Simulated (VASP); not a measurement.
Wanted: the native input for a VASP 6.6.1 run.

```
Task                   : relaxation of cell and atoms
Functional             : PBE
Potentials or basis    : VASP PAW PBE potentials, release 64 (Sb, S)
Cutoff                 : 600 eV
k mesh                 : 10 × 10 × 14
Occupations            : gaussian, width 0.1 eV
Spin                   : no spin polarisation
Dipole correction      : no
Further INCAR settings : ALGO = Normal; EDIFF = 1e-07; IBRION = 2; EDIFFG = -0.01; NSW = 100; ISIF = 3
```

The structure of SbS3 lies in POSCAR:

```
SbS3
1.0
    4.6812428753      0.0000000000      0.0000000000
    0.0000000000      4.6812428753      0.0000000000
    0.0000000000      0.0000000000      3.4326011985
Sb S
1 3
Direct
    0.0000000000      0.0000000000      0.0000000000
    0.5000000000      0.5000000000      0.0000000000
    0.0000000000      0.5000000000      0.5000000000
    0.5000000000      0.0000000000      0.5000000000
```

These files were run (other wordings do the same):

INCAR

```
SYSTEM = SbS3
PREC = Accurate ; ENCUT = 600
EDIFF = 1E-7 ; ISMEAR = 0
SIGMA = 0.1 ; LREAL = .FALSE.
LASPH = .TRUE. ; NELM = 100
ALGO = Normal ; ISIF = 3
LWAVE = .FALSE. ; LCHARG = .FALSE.
GGA = PE ; IBRION = 2
NSW = 100 ; EDIFFG = -0.01
```

KPOINTS

```
regular mesh
0
G
  10 10 14
  0 0 0
```

Potentials or basis: VASP PAW PBE potentials, release 64 (Sb, S).

The run is started by

```bash
$ cat potpaw_PBE.64/Sb/POTCAR potpaw_PBE.64/S/POTCAR > POTCAR
$ mpirun -np 1 vasp_std > vasp.out
```

It gave:

```json
{
 "Relaxed volume": "18.73 Å³/atom",
 "Relaxed cell": "a = 4.664 Å, b = 4.664 Å, c = 3.444 Å, α = 90.00°, β = 90.00°, γ = 90.00°",
 "Space group after relaxing (to 0.05 Å)": "P4/mmm (No. 123)",
 "Energy gained by relaxing": "0.2 meV/atom",
 "Ionic steps": "5",
 "Pressure after relaxing": "0.0 GPa"
}
```

It took 16 min on 1 thread of AMD EPYC 7R13 (shared host), peak memory 0.34 GiB.
